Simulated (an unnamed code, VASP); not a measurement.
## W6Cl in VASP and in the unnamed code

```
CELL_PARAMETERS angstrom
5.32289 0.00000 0.00000
0.00000 5.32289 0.00000
0.00000 0.00000 4.30864
ATOMIC_POSITIONS crystal
W 0.74122 0.74122 0.00000
W 0.25878 0.25878 0.00000
W 0.25878 0.74122 0.00000
W 0.74122 0.25878 0.00000
W 0.00000 0.50000 0.50000
W 0.50000 0.00000 0.50000
Cl 0.00000 0.00000 0.50000
```

Alike in both runs: functional PBE; k mesh 3 × 3 × 4; occupations gaussian, width 0.2 eV; no spin polarisation.

The unnamed code relaxed the structure, and its values are those at the end. VASP's run is a single point on that final structure, the one shown.

|  | VASP | unnamed code |
| --- | --- | --- |
| version | VASP 6.6.1 | unnamed code |
| potentials or method | VASP PAW PBE potentials, release 64 (W_sv, Cl) | scalar-relativistic, plane waves, PAW |
| plane-wave cutoff (eV) | 500 | 420 |
| valence electrons in the cell | 91 | 91 |

The unnamed code gave:

| Item | Value |
| --- | --- |
| gap on the k mesh at the Fermi level (eV) | none |
| pressure (GPa) | 0.1 |
| rms of the force components (eV/Å) | 0.012 |

**Question.** What did VASP give for the same quantities?

**Answer.** gap on the k mesh at the Fermi level (eV): none; pressure (GPa): 0.6; rms of the force components (eV/Å): 0.018.

A gap of «none» marks a metal or a gap that the smearing closes.

The k mesh is coarse, so the values compare programs but aren't converged. Neither program's run includes spin-orbit coupling.

How long it took:

|  | VASP | unnamed code |
| --- | --- | --- |
| wall time | not given | 18 s |
| run on | 1 core | 1 thread |
| processor | Intel Xeon 8481C | Intel Xeon 6975P-C (Granite Rapids) |
| launch command | `mpirun -np 1 vasp_std > vasp.out` | `dft run input.yaml --threads 1 --pin off --max-ram 2560MiB --backend cpu --events-out ev --progress --plain --runs-dir out` |

Each time is that of a single run on a shared host, so it is rough. The unnamed code's time covers its whole relaxation, of 7 steps. The unnamed code was a development build. These times show the scale of the cost.
